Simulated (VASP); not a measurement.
# Ta2N (P-31m) in VASP: further runs

Ta2N is run at these levels: r2SCAN; tasks: single point.

All numbers are computed with VASP 6.6.1; they aren't measurements. Logs are shortened: lines on timing, memory, paths and dates and some standing lists are left out, and cuts for length are marked.

### 1 The cell of the first run

It takes space group P-31m (No. 162, trigonal). Conventional cell: a = 5.179 Å, b = 5.179 Å, c = 4.837 Å, α = 90.00°, β = 90.00°, γ = 120.00°. Within 2.8 Å of Ta (site symmetry m) lie 3 N at 2.10 to 2.12 Å. Within 2.8 Å of N (site symmetry 32) lie 6 Ta at 2.12 Å. N (site symmetry -3m) has 6 Ta at 2.10 Å within 2.8 Å.

### 2 Single point, r2SCAN (12.48 Å³/atom)

The input, POSCAR:

```
Ta2N
1.0
    5.1789300507      0.0000000000      0.0000000000
   -2.5894650254      4.4850849884      0.0000000000
    0.0000000000      0.0000000000      4.8371102418
Ta N
6 3
Direct
    0.6662496050      0.6662496050      0.7540177266
    0.0000000000      0.3337503950      0.7540177266
    0.3337503950      0.0000000000      0.7540177266
    0.3337503950      0.3337503950      0.2459822734
    0.0000000000      0.6662496050      0.2459822734
    0.6662496050      0.0000000000      0.2459822734
    0.6666666667      0.3333333333      0.5000000000
    0.3333333333      0.6666666667      0.5000000000
    0.0000000000      0.0000000000      0.0000000000
```

The input, INCAR.step1:

```
PREC = Accurate ; ENCUT = 520
ISMEAR = 0 ; SIGMA = 0.1
LREAL = False ; LASPH = True
NELM = 80 ; NBANDS = 50
GGA = PE ; ALGO = Normal
EDIFF = 1E-4 ; LWAVE = True
LCHARG = False ; KPAR = 4
```

The input, INCAR.step2:

```
PREC = Accurate ; ENCUT = 520
EDIFF = 1E-7 ; ISMEAR = 0
SIGMA = 0.1 ; LREAL = False
LASPH = True ; NELM = 80
ALGO = Normal ; ISIF = 2
LWAVE = False ; LCHARG = False
METAGGA = R2SCAN ; LMIXTAU = True
NBANDS = 50 ; ISTART = 1
KPAR = 4
```

The input, KPOINTS:

```
Automatic mesh
0
Gamma
  12 12 8
```

Potentials or basis: VASP PAW PBE potentials, release 64 (Ta_pv, N).

The run is started by

```sh
cat potpaw_PBE.64/Ta_pv/POTCAR potpaw_PBE.64/N/POTCAR > POTCAR
cp INCAR.step1 INCAR
mpirun -np 4 vasp_std > vasp.out
cp INCAR.step2 INCAR
mpirun -np 4 vasp_std > vasp.out
```

OUTCAR:

```text
PREC = Accurate
   ENCUT = 520
   EDIFF = 1E-7
   ISMEAR = 0
   LREAL = False
   LASPH = True
   NELM = 80
   ISIF = 2
   METAGGA = R2SCAN
   ISTART = 1

 ion  position               nearest neighbor table
   1  0.666  0.666  0.754-   9 2.10   8 2.12   7 2.12   4 2.94   5 2.94   6 2.94   2 2.99   2 2.99
                             3 2.99   3 2.99   3 2.99   2 2.99   4 3.00   5 3.00   6 3.00
   2  0.000  0.334  0.754-   9 2.10   7 2.12   8 2.12   5 2.94   4 2.94   6 2.94   1 2.99   3 2.99
                             1 2.99   3 2.99   3 2.99   1 2.99   5 3.00   4 3.00   6 3.00
   3  0.334  0.000  0.754-   9 2.10   8 2.12   7 2.12   6 2.94   5 2.94   4 2.94   2 2.99   1 2.99
                             2 2.99   1 2.99   1 2.99   2 2.99   6 3.00   5 3.00   4 3.00
   4  0.334  0.334  0.246-   9 2.10   7 2.12   8 2.12   1 2.94   2 2.94   3 2.94   5 2.99   5 2.99
                             6 2.99   6 2.99   6 2.99   5 2.99   1 3.00   2 3.00   3 3.00
   5  0.000  0.666  0.246-   9 2.10   8 2.12   7 2.12   2 2.94   1 2.94   3 2.94   4 2.99   6 2.99
                             4 2.99   6 2.99   6 2.99   4 2.99   2 3.00   1 3.00   3 3.00
   6  0.666  0.000  0.246-   9 2.10   7 2.12   8 2.12   3 2.94   2 2.94   1 2.94   5 2.99   4 2.99
                             5 2.99   4 2.99   4 2.99   5 2.99   3 3.00   2 3.00   1 3.00
   7  0.667  0.333  0.500-   2 2.12   6 2.12   5 2.12   3 2.12   4 2.12   1 2.12
   8  0.333  0.667  0.500-   5 2.12   3 2.12   2 2.12   6 2.12   1 2.12   4 2.12
   9  0.000  0.000  0.000-   3 2.10   6 2.10   4 2.10   1 2.10   5 2.10   2 2.10

  LATTYP: Found a hexagonal cell.
 ALAT       =     5.1789300507
 C/A-ratio  =     0.9339979869

  Lattice vectors:

 A1 = (   5.1789300507,   0.0000000000,   0.0000000000)
 A2 = (  -2.5894650254,   4.4850849884,   0.0000000000)
 A3 = (   0.0000000000,   0.0000000000,   4.8371102418)

Analysis of symmetry for initial positions (statically):
=====================================================================
 Subroutine PRICEL returns:
 Original cell was already a primitive cell.

 Routine SETGRP: Setting up the symmetry group for a
 hexagonal supercell.

 Subroutine GETGRP returns: Found 12 space group operations
 (whereof 12 operations were pure point group operations)
 out of a pool of 24 trial point group operations.

The static configuration has the point symmetry D_3d.

Analysis of symmetry for dynamics (positions and initial velocities):
=====================================================================
 Subroutine PRICEL returns:
 Original cell was already a primitive cell.

 Routine SETGRP: Setting up the symmetry group for a
 hexagonal supercell.

 Subroutine GETGRP returns: Found 12 space group operations
[... 130 lines left out ...]
   EMIN   =  10.00;   EMAX   =-10.00  energy-range for DOS
   EFERMI =   0.00;   METHOD = LEGACY
   ISMEAR =     0;   SIGMA  =   0.10  broadening in eV -4-tet -1-fermi 0-gaus
   EFERMI_NEDOS =   21; number of points for ismear=-14 and -15
   IALGO  =     38    algorithm
   IMIX   =      4    mixing-type and parameters
     AMIX     =   0.40;   BMIX     =  1.00
     AMIX_MAG =   1.60;   BMIX_MAG =  1.00
  volume/ion in A,a.u.               =      12.48        84.25
  Fermi-wavevector in a.u.,A,eV,Ry     =   1.467926  2.773979 29.317940  2.154808
  Thomas-Fermi vector in A             =   2.583486
   LORBIT       =      0    0 simple, 1 ext, 2 COOP (PROOUT), +10 PAW based schemes
   METAGGA = R2SCAN    functional components
   LHFCALC =     F    Hartree Fock is set to
   AEXX    =    0.0000 exact exchange contribution
   IVDW    =     0    specifies the selected vdW correction
   LEPSILON=     F    determine dielectric tensor
   LRPA    =     F    only Hartree local field effects (RPA)
 non-spin polarized calculation
 Gauss-broadening in eV      SIGMA  =   0.10
  energy-cutoff  :      520.00
  volume of cell :      112.36
 maximum number of plane-waves:      3114
 NGX is ok and might be reduce to    40

 number of electron      81.0000000 magnetization

 Free energy of the ion-electron system (eV)
  ---------------------------------------------------
  ext. energy  EPLUGINS =         0.00000000
  ---------------------------------------------------
  free energy    TOTEN  =      -327.66341077 eV

  energy without entropy =     -327.65147460  energy(sigma->0) =     -327.65744269

 E-fermi :   8.1121     XC(G=0): -14.4545

 val. band max:        8.1086199833   @ k =  -0.2500  -0.4167   0.1250
 cond. band min:       8.1137333984   @ k =   0.0833   0.0000   0.0000
 fundamental gap:      0.0051134150
 Fermi energy:         8.1121350712

 k-point     1 :       0.0000    0.0000    0.0000
  band No.  band energies     occupation
      1     -29.0379      2.00000
      2     -28.5732      2.00000
      3     -28.3396      2.00000
      4     -28.3396      2.00000
      5     -28.3121      2.00000
      6     -28.3020      2.00000
[... 1261 lines left out ...]
     49      11.5061      0.00000
     50      12.0190      0.00000

 [... further k-points ...]

------------------------ aborting loop because EDIFF is reached ----------------------------------------

  FORCE on cell =-STRESS in cart. coord.  units (eV):
  Direction    XX          YY          ZZ          XY          YZ          ZX
  --------------------------------------------------------------------------------------
  -------------------------------------------------------------------------------------
  Total       15.9862275     15.9862275     15.9039405     -0.0000000      0.0000000      0.0000000
  in kB      227.9606376    227.9606376    226.7872406     -0.0000000      0.0000000      0.0000000
  external PRESSURE =     227.5695053 kB  Pullay stress =       0.0000000 kB

 VOLUME and BASIS-vectors are now :
 -----------------------------------------------------------------------------
  energy-cutoff  :      520.00
  volume of cell :      112.36
      direct lattice vectors                 reciprocal lattice vectors
     5.178930051  0.000000000  0.000000000     0.193090077  0.111480608  0.000000000
    -2.589465025  4.485084988  0.000000000     0.000000000  0.222961215  0.000000000
     0.000000000  0.000000000  4.837110242     0.000000000  0.000000000  0.206735003

 POSITION                                       TOTAL-FORCE (eV/Angst)
 -----------------------------------------------------------------------------------
      1.72523      2.98819      3.64727        -0.003281     -0.005683      0.027470
     -0.86423      1.49690      3.64727        -0.003281      0.005683      0.027470
      1.72847      0.00000      3.64727         0.006563      0.000000      0.027470
      0.86423      1.49690      1.18984         0.003281      0.005683     -0.027470
     -1.72523      2.98819      1.18984         0.003281     -0.005683     -0.027470
      3.45046      0.00000      1.18984        -0.006563     -0.000000     -0.027470
      2.58947      1.49503      2.41856        -0.000000      0.000000      0.000000
     -0.00000      2.99006      2.41856        -0.000000      0.000000     -0.000000
      0.00000      0.00000      0.00000        -0.000000      0.000000      0.000000
 -----------------------------------------------------------------------------------
    total drift:                                0.000000      0.000000      0.000000

  FREE ENERGIE OF THE ION-ELECTRON SYSTEM (eV)
  ---------------------------------------------------
  free  energy   TOTEN  =      -327.6634107724 eV

  energy  without entropy=     -327.6514746008  energy(sigma->0) =     -327.65744269
```

It took 13 min on 4 MPI ranks of Oxide Virtual Turin-like, shared host; peak memory 0.62 GiB.

What came out:

| Quantity | Value |
| --- | --- |
| Free energy | -327.6634 eV |
| Pressure | 22.8 GPa |
| Largest force | 0.028 eV/Å |
| Band gap on the k mesh | zero (an odd number of electrons rules out a gap without spin polarisation) |

Forces on the atoms (eV/Å):
```
Ta  -0.003 -0.006  0.027
Ta  -0.003  0.006  0.027
Ta   0.007  0.000  0.027
Ta   0.003  0.006 -0.027
Ta   0.003 -0.006 -0.027
Ta  -0.007  0.000 -0.027
N    0.000  0.000  0.000
N    0.000  0.000  0.000
N    0.000  0.000  0.000
```

Caveat: the cell stands under pressure; the PAW data sets were made with another functional, which shifts forces and pressure a little; spin-orbit coupling is left out, which moves the levels of the heavy elements.

### 3 Single point, r2SCAN

This run uses another cell than the first one, of 12.36 Å³/atom.

The input, POSCAR:

```
Ta2N
1.0
    5.1617290282      0.0000000000      0.0000000000
   -2.5808645141      4.4701884659      0.0000000000
    0.0000000000      0.0000000000      4.8227748764
Ta N
6 3
Direct
    0.6661659010      0.6661659010      0.7541370444
    0.0000000000      0.3338340990      0.7541370444
    0.3338340990      0.0000000000      0.7541370444
    0.3338340990      0.3338340990      0.2458629556
    0.0000000000      0.6661659010      0.2458629556
    0.6661659010      0.0000000000      0.2458629556
    0.6666666667      0.3333333333      0.5000000000
    0.3333333333      0.6666666667      0.5000000000
    0.0000000000      0.0000000000      0.0000000000
```

The input, INCAR.step1:

```
SYSTEM = Ta2N
PREC = Accurate
ENCUT = 520
ISMEAR = 0
SIGMA = 0.1
LREAL = .FALSE.
LASPH = .TRUE.
NELM = 100
NBANDS = 50
GGA = PE
ALGO = Normal
EDIFF = 1E-4
LWAVE = .TRUE.
LCHARG = .FALSE.
KPAR = 4
```

The input, INCAR.step2:

```
SYSTEM = Ta2N
PREC = Accurate
ENCUT = 520
EDIFF = 1E-6
ISMEAR = 0
SIGMA = 0.1
LREAL = .FALSE.
LASPH = .TRUE.
NELM = 100
ALGO = Normal
ISIF = 2
LWAVE = .FALSE.
LCHARG = .FALSE.
METAGGA = R2SCAN
LMIXTAU = .TRUE.
NBANDS = 50
ISTART = 1
KPAR = 4
```

The input, KPOINTS:

```
Automatic mesh
0
G
  12 12 8
  0 0 0
```

Potentials or basis: VASP PAW PBE potentials, release 64 (Ta_pv, N).

The run is started by

```sh
cat potpaw_PBE.64/Ta_pv/POTCAR potpaw_PBE.64/N/POTCAR > POTCAR
cp INCAR.step1 INCAR
mpirun -np 4 vasp_std > vasp.out
cp INCAR.step2 INCAR
mpirun -np 4 vasp_std > vasp.out
```

Run time: 14 min. Hardware: 4 MPI ranks of Oxide Virtual Turin-like, shared host; peak memory 0.61 GiB.

It converged, with:

```
Free energy            : -327.4970 eV
Pressure               : 26.6 GPa
Largest force          : 0.026 eV/Å
Band gap on the k mesh : zero (an odd number of electrons rules out a gap without spin polarisation)
```

Forces on the atoms (eV/Å):
```
Ta  -0.003 -0.005  0.025
Ta  -0.003  0.005  0.025
Ta   0.006  0.000  0.025
Ta   0.003  0.005 -0.025
Ta   0.003 -0.005 -0.025
Ta  -0.006  0.000 -0.025
N    0.000  0.000  0.000
N    0.000  0.000  0.000
N    0.000  0.000  0.000
```

Stress tensor (GPa, compression positive):
```
26.65  0.00  0.00
 0.00 26.65  0.00
 0.00  0.00 26.55
```

Levels at points of the mesh, in eV from the Fermi level:
```
           k point  band 39  band 40  band 41  band 42  band 43  band 44
(0.00, 0.00, 0.00)    -0.62    -0.62    -0.52    -0.08    -0.08     0.87
(0.50, 0.00, 0.00)    -1.62     0.40     0.66     1.08     1.12     2.09
(0.00, 0.00, 0.50)    -1.61    -1.61    -1.05     0.73     0.73     1.03
(0.50, 0.00, 0.50)    -1.37    -0.97    -0.11     0.20     0.22     0.62
```

Caveat: the cell stands under pressure; the PAW data sets were made with another functional, which shifts forces and pressure a little; spin-orbit coupling is left out, which moves the levels of the heavy elements.

The gap in the log of VASP goes by the Fermi energy; the results here count the filled bands.